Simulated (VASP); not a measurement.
# Hf3TiN4 (P-6m2) in VASP: notebook

Runs on Hf3TiN4. Level: PBE. Tasks: single point, relaxation of cell and atoms.

Program: VASP 6.6.1. These are calculated values, not measurements. Logs are shortened: lines on timing, memory, paths and dates and some standing lists are left out, and cuts for length are marked.

## Step 1: The cell of the first run

It takes space group P-6m2 (No. 187, hexagonal). The conventional cell has a = 3.113 Å, b = 3.113 Å, c = 10.745 Å, α = 90.00°, β = 90.00°, γ = 120.00°. Hf (site symmetry -6m2) has 6 N at 2.26 Å and 12 Hf at 3.11 to 3.29 Å within 3.3 Å. Within 3.3 Å of Hf (site symmetry 3m) lie 6 N at 2.25 to 2.27 Å and 9 Hf at 3.11 to 3.29 Å and 3 Ti at 3.18 Å. Ti (site symmetry -6m2) has 6 N at 2.20 Å within 2.9 Å. N (site symmetry 3m) has 6 Hf at 2.26 to 2.27 Å and 8 N at 2.73 to 3.11 Å within 3.2 Å. Within 2.9 Å of N (site symmetry 3m) lie 3 Ti at 2.20 Å and 3 Hf at 2.25 Å and 2 N at 2.55 to 2.73 Å.

## Step 2: Single point, PBE, collinear spin

Input file INCAR:

```
SYSTEM = Hf3TiN4
  ALGO = Normal
  EDIFF = 1E-7
  ENCUT = 520
  GGA = PE
  ISIF = 2
  ISMEAR = 0
  ISPIN = 2
  LASPH = .True.
  LCHARG = .True.
  LELF = .True.
  LMAXMIX = 4
  LORBIT = 11
  LREAL = .False.
  LVHAR = .True.
  LWAVE = .False.
  MAGMOM = 0 0 0 1 0 0 0 0
  NBANDS = 45
  NELM = 150
  PREC = Accurate
  SIGMA = 0.1
```

Input file KPOINTS:

```
k-points
0
Gamma
  6 6 2
  0 0 0
```

Input file POSCAR:

```
Hf3TiN4
1.0
    3.1133676000      0.0000000000      0.0000000000
   -1.5566838000      2.6962554000      0.0000000000
    0.0000000000      0.0000000000     10.7451938000
Hf Ti N
3 1 4
Direct
    0.6666667000      0.3333333000      0.5000000000
    0.3333333000      0.6666667000      0.7559590000
    0.3333333000      0.6666667000      0.2440410000
    0.6666667000      0.3333333000      0.0000000000
    0.0000000000      0.0000000000      0.6274940000
    0.0000000000      0.0000000000      0.1184420000
    0.0000000000      0.0000000000      0.8815580000
    0.0000000000      0.0000000000      0.3725060000
```

Potentials or basis: VASP PAW PBE potentials, release 64 (Hf_pv, Ti_sv, N).

Launch:

```sh
cat potpaw_PBE.64/Hf_pv/POTCAR potpaw_PBE.64/Ti_sv/POTCAR potpaw_PBE.64/N/POTCAR > POTCAR
mpirun -np 1 vasp_std > vasp.out
```

OUTCAR:

```text
SYSTEM = Hf3TiN4
   EDIFF = 1E-7
   ENCUT = 520
   GGA = PE
   ISIF = 2
   ISMEAR = 0
   ISPIN = 2
   LASPH = .True.
   LORBIT = 11
   LREAL = .False.
   NELM = 150
   PREC = Accurate

 ion  position               nearest neighbor table
   1  0.667  0.333  0.500-   5 2.26   8 2.26   5 2.26   8 2.26   5 2.26   8 2.26   2 3.29   3 3.29
                             2 3.29   3 3.29   2 3.29   3 3.29
   2  0.333  0.667  0.756-   7 2.25   7 2.25   7 2.25   5 2.27   5 2.27   5 2.27   4 3.18   4 3.18
                             4 3.18   1 3.29   1 3.29   1 3.29
   3  0.333  0.667  0.244-   6 2.25   6 2.25   6 2.25   8 2.27   8 2.27   8 2.27   4 3.18   4 3.18
                             4 3.18   1 3.29   1 3.29   1 3.29
   4  0.667  0.333  0.000-   6 2.20   7 2.20   6 2.20   7 2.20   6 2.20   7 2.20   2 3.18   3 3.18
                             2 3.18   3 3.18   2 3.18   3 3.18
   5  0.000  0.000  0.627-   1 2.26   1 2.26   1 2.26   2 2.27   2 2.27   2 2.27
   6  0.000  0.000  0.118-   4 2.20   4 2.20   4 2.20   3 2.25   3 2.25   3 2.25
   7  0.000  0.000  0.882-   4 2.20   4 2.20   4 2.20   2 2.25   2 2.25   2 2.25
   8  0.000  0.000  0.373-   1 2.26   1 2.26   1 2.26   3 2.27   3 2.27   3 2.27

  LATTYP: Found a hexagonal cell.
 ALAT       =     3.1133676000
 C/A-ratio  =     3.4513090584

  Lattice vectors:

 A1 = (   3.1133676000,   0.0000000000,   0.0000000000)
 A2 = (  -1.5566838000,   2.6962554000,   0.0000000000)
 A3 = (   0.0000000000,   0.0000000000,  10.7451938000)

Analysis of symmetry for initial positions (statically):
=====================================================================
 Subroutine PRICEL returns:
 Original cell was already a primitive cell.

 Routine SETGRP: Setting up the symmetry group for a
 hexagonal supercell.

 Subroutine GETGRP returns: Found 12 space group operations
 (whereof 12 operations were pure point group operations)
 out of a pool of 24 trial point group operations.

The static configuration has the point symmetry D_3h.

Analysis of symmetry for dynamics (positions and initial velocities):
=====================================================================
 Subroutine PRICEL returns:
 Original cell was already a primitive cell.

 Routine SETGRP: Setting up the symmetry group for a
 hexagonal supercell.

 Subroutine GETGRP returns: Found 12 space group operations
 (whereof 12 operations were pure point group operations)
 out of a pool of 24 trial point group operations.

The dynamic configuration has the point symmetry D_3h.

Analysis of structural, dynamic, and magnetic symmetry:
=====================================================================
 Subroutine PRICEL returns:
 Original cell was already a primitive cell.

 Routine SETGRP: Setting up the symmetry group for a
 hexagonal supercell.

 Subroutine GETGRP returns: Found 12 space group operations
 (whereof 12 operations were pure point group operations)
 out of a pool of 24 trial point group operations.

The overall configuration has the point symmetry D_3h.

 Subroutine INISYM returns: Found 12 space group operations
 (whereof 12 operations are pure point group operations),
 and found     1 'primitive' translations

----------------------------------------------------------------------------------------

                                     Primitive cell

  volume of cell :      90.1998

  direct lattice vectors                    reciprocal lattice vectors
     3.113367600  0.000000000  0.000000000     0.321195608  0.185442373  0.000000000
    -1.556683800  2.696255400  0.000000000     0.000000000  0.370884746  0.000000000
     0.000000000  0.000000000 10.745193800     0.000000000  0.000000000  0.093064864

  length of vectors
     3.113367600  3.113367571 10.745193800     0.370884743  0.370884746  0.093064864

  position of ions in fractional coordinates (direct lattice)
     0.666666700  0.333333300  0.500000000
     0.333333300  0.666666700  0.755959000
     0.333333300  0.666666700  0.244041000
     0.666666700  0.333333300  0.000000000
     0.000000000  0.000000000  0.627494000
     0.000000000  0.000000000  0.118442000
     0.000000000  0.000000000  0.881558000
     0.000000000  0.000000000  0.372506000

  ion indices of the primitive-cell ions
   primitive index   ion index
                 1           1
                 2           2
                 3           3
                 4           4
                 5           5
                 6           6
                 7           7
                 8           8

----------------------------------------------------------------------------------------

 KPOINTS: k-points

Automatic generation of k-mesh.
 Grid dimensions read from file:
 generate k-points for:    6    6    2

 Generating k-lattice:

  Cartesian coordinates                     Fractional coordinates (reciprocal lattice)
     0.053532601  0.030907062  0.000000000     0.166666667  0.000000000  0.000000000
     0.000000000  0.061814124  0.000000000     0.000000000  0.166666667  0.000000000
     0.000000000  0.000000000  0.046532432     0.000000000  0.000000000  0.500000000

  Length of vectors
     0.061814124  0.061814124  0.046532432

  Shift w.r.t. Gamma in fractional coordinates (k-lattice)
     0.000000000  0.000000000  0.000000000

 Subroutine IBZKPT returns following result:
 ===========================================

 Found     14 irreducible k-points:

 Following reciprocal coordinates:
            Coordinates               Weight
  0.000000  0.000000  0.000000      1.000000
  0.166667  0.000000  0.000000      6.000000
  0.333333  0.000000  0.000000      6.000000
  0.500000  0.000000  0.000000      3.000000
  0.166667  0.166667  0.000000      6.000000
  0.333333  0.166667  0.000000     12.000000
  0.333333  0.333333  0.000000      2.000000
  0.000000  0.000000  0.500000      1.000000
  0.166667  0.000000  0.500000      6.000000
  0.333333  0.000000  0.500000      6.000000
  0.500000  0.000000  0.500000      3.000000
  0.166667  0.166667  0.500000      6.000000
  0.333333  0.166667  0.500000     12.000000
  0.333333  0.333333  0.500000      2.000000
   k-points           NKPTS =     14   k-points in BZ     NKDIM =     14   number of bands    NBANDS=     45
   number of dos      NEDOS =    301   number of ions     NIONS =      8
   total plane-waves  NPLWV =  46080
   dimension x,y,z NGX =    24 NGY =   24 NGZ =   80
   dimension x,y,z NGXF=    48 NGYF=   48 NGZF=  160
   ions per type =               3   1   4
   NGX,Y,Z   is equivalent  to a cutoff of  12.82, 12.82, 12.38 a.u.
   NGXF,Y,Z  is equivalent  to a cutoff of  25.63, 25.63, 24.75 a.u.
 SYSTEM =  Hf3TiN4
   PREC   = accura    normal or accurate (medium, high low for compatibility)
   ISTART =      0    job   : 0-new  1-cont  2-samecut
   ICHARG =      2    charge: 1-file 2-atom 10-const
   ISPIN  =      2    spin polarized calculation?
   LNONCOLLINEAR =      F non collinear calculations
   LSORBIT =      F    spin-orbit coupling
   LASPH  =      T    aspherical Exc in radial PAW
   ENCUT  =  520.0 eV  38.22 Ry    6.18 a.u.   5.79  5.79 19.98*2*pi/ulx,y,z
   NELM   =    150;   NELMIN=  2; NELMDL= -5     # of ELM steps
   EDIFF  = 0.1E-06   stopping-criterion for ELM
   LREAL  =      F    real-space projection
   EDIFFG = 0.1E-05   stopping-criterion for IOM
   NSW    =      0    number of steps for IOM
   IBRION =     -1    ionic relax: 0-MD 1-quasi-New 2-CG
   NFREE  =      0    steps in history (QN), initial steepest desc. (CG)
   ISIF   =      2    stress and relaxation
   ISYM   =      2    0-nonsym 1-usesym 2-fastsym
   POTIM  = 0.5000    time-step for ionic-motion
   TEBEG  =    0.0;   TEEND  =   0.0 temperature during run
   PSTRESS=    0.0 pullay stress
   NELECT =      62.0000    total number of electrons
   NUPDOWN=      -1.0000    fix difference up-down
   EMIN   =  10.00;   EMAX   =-10.00  energy-range for DOS
   EFERMI =   0.00;   METHOD = LEGACY
   ISMEAR =     0;   SIGMA  =   0.10  broadening in eV -4-tet -1-fermi 0-gaus
   EFERMI_NEDOS =   21; number of points for ismear=-14 and -15
   IALGO  =     38    algorithm
   IMIX   =      4    mixing-type and parameters
     AMIX     =   0.40;   BMIX     =  1.00
     AMIX_MAG =   1.60;   BMIX_MAG =  1.00
  volume/ion in A,a.u.               =      11.27        76.09
  Fermi-wavevector in a.u.,A,eV,Ry     =   1.444786  2.730249 28.400888  2.087406
  Thomas-Fermi vector in A             =   2.563042
   LORBIT       =     11    0 simple, 1 ext, 2 COOP (PROOUT), +10 PAW based schemes
   GGA     = PE    functional components
   LHFCALC =     F    Hartree Fock is set to
   AEXX    =    0.0000 exact exchange contribution
   IVDW    =     0    specifies the selected vdW correction
   LEPSILON=     F    determine dielectric tensor
   LRPA    =     F    only Hartree local field effects (RPA)
 spin polarized calculation
 Gauss-broadening in eV      SIGMA  =   0.10
  energy-cutoff  :      520.00
  volume of cell :       90.20
 maximum number of plane-waves:      2448
 NGX is ok and might be reduce to    24

 number of electron      61.9999997 magnetization      -0.0000577

 number of electron      61.9999998 magnetization       0.0011130

 Free energy of the ion-electron system (eV)
  ---------------------------------------------------
  ext. energy  EPLUGINS =         0.00000000
  ---------------------------------------------------
  free energy    TOTEN  =       -84.29173101 eV

  energy without entropy =      -84.27648802  energy(sigma->0) =      -84.28410952

 E-fermi :   8.2871     XC(G=0): -12.6817

 val. band max:        8.1541541253   @ k =   0.3333   0.1667   0.0000
 cond. band min:       8.3164654836   @ k =   0.5000   0.0000   0.0000
 fundamental gap:      0.1623113583
 Fermi energy:         8.2871265001

 spin component 1

 k-point     1 :       0.0000    0.0000    0.0000
  band No.  band energies     occupation
      1     -49.4232      1.00000
      2     -25.7968      1.00000
      3     -25.4932      1.00000
      4     -25.4932      1.00000
      5     -23.1329      1.00000
      6     -22.9144      1.00000
[... 35 lines left out ...]
     42      11.0374      0.00000
     43      11.5080      0.00000
[... 556 lines left out ...]
      2     -25.7328      1.00000
      3     -25.7107      1.00000
      4     -25.6922      1.00000
      5     -23.0459      1.00000
      6     -22.9939      1.00000
[... 35 lines left out ...]
     42      13.7259      0.00000
     43      14.3638      0.00000
 Fermi energy:         8.2871265001

 spin component 2

 k-point     1 :       0.0000    0.0000    0.0000
  band No.  band energies     occupation
      1     -49.4233      1.00000
      2     -25.7969      1.00000
      3     -25.4933      1.00000
      4     -25.4933      1.00000
      5     -23.1329      1.00000
      6     -22.9143      1.00000
[... 35 lines left out ...]
     42      11.0376      0.00000
     43      11.5087      0.00000
[... 556 lines left out ...]
      2     -25.7329      1.00000
      3     -25.7108      1.00000
      4     -25.6923      1.00000
      5     -23.0458      1.00000
      6     -22.9937      1.00000
[... 35 lines left out ...]
     42      13.7260      0.00000
     43      14.3640      0.00000
 [bands above 43 left out]

------------------------ aborting loop because EDIFF is reached ----------------------------------------

  FORCE on cell =-STRESS in cart. coord.  units (eV):
  Direction    XX          YY          ZZ          XY          YZ          ZX
  --------------------------------------------------------------------------------------
  -------------------------------------------------------------------------------------
  Total       -1.2193827     -1.2193827     -0.3384744      0.0000000      0.0000000     -0.0000000
  in kB      -21.6593263    -21.6593258     -6.0121635      0.0000000      0.0000000     -0.0000000
  external PRESSURE =     -16.4436052 kB  Pullay stress =       0.0000000 kB

 VOLUME and BASIS-vectors are now :
 -----------------------------------------------------------------------------
  energy-cutoff  :      520.00
  volume of cell :       90.20
      direct lattice vectors                 reciprocal lattice vectors
     3.113367600  0.000000000  0.000000000     0.321195608  0.185442373  0.000000000
    -1.556683800  2.696255400  0.000000000     0.000000000  0.370884746  0.000000000
     0.000000000  0.000000000 10.745193800     0.000000000  0.000000000  0.093064864

 POSITION                                       TOTAL-FORCE (eV/Angst)
 -----------------------------------------------------------------------------------
      1.55668      0.89875      5.37260        -0.000000      0.000000      0.000000
     -0.00000      1.79750      8.12293        -0.000000     -0.000000     -0.074496
     -0.00000      1.79750      2.62227        -0.000000      0.000000      0.074496
      1.55668      0.89875      0.00000         0.000000     -0.000000      0.000000
      0.00000      0.00000      6.74254        -0.000000      0.000000      0.023017
      0.00000      0.00000      1.27268        -0.000000      0.000000      0.071822
      0.00000      0.00000      9.47251        -0.000000      0.000000     -0.071822
      0.00000      0.00000      4.00265        -0.000000      0.000000     -0.023017
 -----------------------------------------------------------------------------------
    total drift:                               -0.000237      0.000137      0.000000

  FREE ENERGIE OF THE ION-ELECTRON SYSTEM (eV)
  ---------------------------------------------------
  free  energy   TOTEN  =       -84.2917310096 eV

  energy  without entropy=      -84.2764880246  energy(sigma->0) =      -84.28410952

 total charge

# of ion       s       p       d       tot
------------------------------------------
    1        0.298   6.590   1.748   8.636
    2        0.302   6.586   1.734   8.622
    3        0.302   6.586   1.734   8.622
    4        2.159   6.173   1.893  10.225
    5        1.233   2.517   0.000   3.749
    6        1.238   2.482   0.000   3.720
    7        1.238   2.482   0.000   3.720
    8        1.233   2.517   0.000   3.749
--------------------------------------------------
tot          8.002  35.933   7.109  51.044

 magnetization (x)

# of ion       s       p       d       tot
------------------------------------------
    1       -0.000  -0.000  -0.000  -0.000
    2        0.000   0.000   0.000   0.000
    3        0.000   0.000   0.000   0.000
    4       -0.000  -0.000  -0.000  -0.000
    5       -0.000   0.000   0.000   0.000
    6       -0.000   0.000   0.000   0.000
    7       -0.000   0.000   0.000   0.000
    8       -0.000   0.000   0.000   0.000
--------------------------------------------------
tot          0.000   0.000   0.000   0.000
```

It took 3.4 min on 1 thread of Intel Xeon Platinum 8488C (Sapphire Rapids), shared host; peak memory 0.28 GiB.

Results:

```yaml
Free_energy: -84.2917 eV
Pressure: -1.6 GPa
Largest_force: 0.074 eV/Å
Band_gap_on_the_k_mesh: zero (filled and empty bands overlap)
Net_moment: 0.00 μB per cell
Valence_electrons_inside_the_program's_atomic_spheres: Hf 8.64, 8.62 (each value once); Ti 10.22; N 3.75, 3.72 (each value once)
```

Forces in eV/Å, atoms in the order of the input:
```
Hf   0.000  0.000  0.000
Hf   0.000  0.000 -0.074
Hf   0.000  0.000  0.074
Ti   0.000  0.000  0.000
N    0.000  0.000  0.023
N    0.000  0.000  0.072
N    0.000  0.000 -0.072
N    0.000  0.000 -0.023
```

Levels at points of the mesh, in eV from the Fermi level:
Spin up:
```tsv
k point	band 29	band 30	band 31	band 32	band 33	band 34
(0.00, 0.00, 0.00)	-1.40	-0.53	0.54	0.54	1.11	1.11
(0.50, 0.00, 0.00)	-2.49	-2.14	-0.25	0.03	2.06	2.09
(0.00, 0.00, 0.50)	-3.27	0.41	0.92	0.92	1.02	1.13
(0.50, 0.00, 0.50)	-3.35	-1.41	-1.06	0.99	1.26	2.04
```
Spin down:
| k point | band 29 | band 30 | band 31 | band 32 | band 33 | band 34 |
| --- | --- | --- | --- | --- | --- | --- |
| (0.00, 0.00, 0.00) | -1.40 | -0.53 | 0.54 | 0.54 | 1.11 | 1.11 |
| (0.50, 0.00, 0.00) | -2.49 | -2.14 | -0.25 | 0.03 | 2.06 | 2.09 |
| (0.00, 0.00, 0.50) | -3.27 | 0.41 | 0.92 | 0.92 | 1.02 | 1.13 |
| (0.50, 0.00, 0.50) | -3.35 | -1.41 | -1.06 | 0.99 | 1.26 | 2.04 |

Caveat: the k points lie up to 0.39 Å⁻¹ apart, too coarse for converged energies and pressures of a metal; spin-orbit coupling is left out, which moves the levels of the heavy elements.

## Step 3: Relaxation of cell and atoms, PBE

Input file INCAR:

```
  ALGO = Normal
  EDIFF = 1E-6
  EDIFFG = -0.01
  ENCUT = 600
  GGA = PE
  IBRION = 2
  ISIF = 3
  ISMEAR = 0
  LASPH = True
  LCHARG = False
  LREAL = False
  LWAVE = False
  NELM = 60
  NSW = 100
  PREC = Accurate
  SIGMA = 0.1
```

Input file KPOINTS:

```
k-points
0
Gamma
  12 12 4
```

POSCAR is that of step 2.

Potentials or basis: VASP PAW PBE potentials, release 64 (Hf_pv, Ti_sv, N).

Launch:

```sh
cat potpaw_PBE.64/Hf_pv/POTCAR potpaw_PBE.64/Ti_sv/POTCAR potpaw_PBE.64/N/POTCAR > POTCAR
mpirun -np 1 vasp_std > vasp.out
```

Wall time 21 min (1 thread of Intel Xeon Platinum 8488C (Sapphire Rapids), shared host); peak memory 0.4 GiB.

Results (log left out):

```yaml
Free_energy: -84.3285 eV
Relaxed_volume: 11.20 Å³/atom
Relaxed_cell: a = 3.106 Å, b = 3.106 Å, c = 10.720 Å, α = 90.00°, β = 90.00°, γ = 120.00°
Space_group_after_relaxing_to_0.1_Å: P-6m2 (No. 187)
Energy_gained_by_relaxing: 0.5 meV/atom
Ionic_steps: 7
Pressure_after_relaxing: 0.1 GPa
Largest_force_after_relaxing: 0.006 eV/Å
Band_gap_on_the_k_mesh: zero (bands 31 and 32 overlap by 1.16 eV)
```

Forces in eV/Å, atoms in the order of the input:
```
Hf   0.000  0.000  0.000
Hf   0.000  0.000 -0.001
Hf   0.000  0.000  0.001
Ti   0.000  0.000  0.000
N    0.000  0.000 -0.006
N    0.000  0.000 -0.005
N    0.000  0.000  0.005
N    0.000  0.000  0.006
```

Step by step:
| step | energy change (eV) | largest force (eV/Å) | pressure (GPa) | volume (Å³) |
| --- | --- | --- | --- | --- |
| 1 | 0.0000 | 0.1164 | -1.82 | 90.20 |
| 2 | 0.0066 | 0.0564 | 3.23 | 88.54 |
| 3 | -0.0038 | 0.0524 | 0.08 | 89.57 |
| 4 | -0.0038 | 0.0536 | 0.02 | 89.58 |
| 5 | -0.0040 | 0.0168 | -0.02 | 89.60 |
| 6 | -0.0041 | 0.0156 | -0.06 | 89.61 |
| 7 | -0.0041 | 0.0061 | 0.11 | 89.57 |

Final structure:
```
CELL_PARAMETERS angstrom
3.10604 0.00000 0.00000
-1.55302 2.68991 0.00000
0.00000 0.00000 10.72029
ATOMIC_POSITIONS crystal
Hf 0.66667 0.33333 0.50000
Hf 0.33333 0.66667 0.75574
Hf 0.33333 0.66667 0.24426
Ti 0.66667 0.33333 0.00000
N 0.00000 0.00000 0.62741
N 0.00000 0.00000 0.11899
N 0.00000 0.00000 0.88101
N 0.00000 0.00000 0.37259
```

Levels at points of the mesh, in eV from the Fermi level:
| k point | band 29 | band 30 | band 31 | band 32 | band 33 | band 34 |
| --- | --- | --- | --- | --- | --- | --- |
| (0.00, 0.00, 0.00) | -1.46 | -0.59 | 0.49 | 0.49 | 1.07 | 1.07 |
| (0.50, 0.00, 0.00) | -2.56 | -2.21 | -0.32 | -0.01 | 2.02 | 2.06 |
| (0.00, 0.00, 0.50) | -3.33 | 0.36 | 0.87 | 0.87 | 0.97 | 1.09 |
| (0.50, 0.00, 0.50) | -3.42 | -1.46 | -1.12 | 0.95 | 1.23 | 2.01 |

Caveat: spin-orbit coupling is left out, which moves the levels of the heavy elements.

The gap in the log of VASP goes by the Fermi energy; the results here count the filled bands.